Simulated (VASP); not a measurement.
Crystal: CsBr.

```xyz
2
Lattice="0.0000 3.6610 3.6610 3.6610 0.0000 3.6610 3.6610 3.6610 0.0000" Properties=species:S:1:pos:R:3 pbc="T T T"
Cs    0.0000    0.0000    0.0000
Br    3.6610    3.6610    3.6610
```

Base run:

```yaml
Program: VASP 6.6.1
Functional: r2SCAN
Potentials_or_basis: VASP PAW PBE potentials, release 64 (Cs_sv, Br)
Cutoff: 550 eV
k_mesh: 6 × 6 × 6
Occupations: fermi-dirac, width 0.05 eV
Spin: no spin polarisation
```

Its results: band gap on the k mesh 4.89 eV; pressure 0.0 GPa.

Q: The run is repeated on the same cell with these changes: functional from r2SCAN to PBEsol; cutoff from 550 eV to 500 eV; occupations from fermi-dirac, width 0.05 eV to gaussian, width 0.02 eV. What comes out?

A: Band gap on the k mesh 4.21 eV; pressure -0.5 GPa.

Caveats: the PAW data sets were made with another functional, which shifts forces and pressure a little; spin-orbit coupling is left out, which moves the levels of the heavy elements.

Wall time of the runs with 2 atoms in the input: PBEsol single point, 28 s on one MPI rank of AMD EPYC 7R43 (Zen 3); r2SCAN single point, 1.7 min on one MPI rank of Intel Xeon Platinum 8259CL (Skylake/Cascade Lake). Each time covers all that its run computed. The hosts were shared with other jobs, which can slow a run.
